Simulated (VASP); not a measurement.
A run of VASP 6.6.1 is set up as follows.

Contents of INCAR:

```
  PREC = Accurate
  ENCUT = 520
  EDIFF = 1E-6
  ISMEAR = 0
  SIGMA = 0.02
  LREAL = False
  LASPH = True
  NELM = 120
  ALGO = Normal
  ISIF = 2
  LWAVE = False
  LCHARG = True
  LDIPOL = True
  IDIPOL = 3
  DIPOL = 0.5 0.5 0.500
  GGA = PE
  IVDW = 12
  LELF = True
  LVHAR = True
  LVACPOTAV = True
  NBANDS = 19
  GGA_COMPAT = False
  NELMDL = -8
```

The input KPOINTS:

```
regular mesh
0
Gamma
  9 9 1
```

POSCAR

```
TiO2
1.0
    2.9270000000      0.0000000000      0.0000000000
   -1.4635000000      2.5348563569      0.0000000000
    0.0000000000      0.0000000000     32.0000000000
Ti O
1 2
Direct
    0.0000000000      0.0000000000      0.5000000000
    0.3333333333      0.6666666667      0.5309375000
    0.6666666667      0.3333333333      0.4690625000
```

Potentials or basis: VASP PAW PBE potentials, release 64 (Ti_sv, O).

The run is started by

```sh
$ cat potpaw_PBE.64/Ti_sv/POTCAR potpaw_PBE.64/O/POTCAR > POTCAR
$ mpirun -np 1 vasp_std > vasp.out
```

**Question.** What does it give for the band gap on the k mesh?

**Answer.** 2.90 eV (least direct gap 2.96 eV).

**Question.** Predict the ionisation potential of the upper face.

**Answer.** 8.51 eV.

Forces on the atoms (eV/Å):
```
Ti   0.000  0.000  0.000
O    0.000  0.000  0.062
O    0.000  0.000 -0.062
```

Time and hardware: the PBE+D3(BJ) single point behind this (3 atoms in its input) took 64 s of wall time on one MPI rank of Intel Xeon 6975P-C (Granite Rapids). The host was shared with other jobs, which can slow a run.
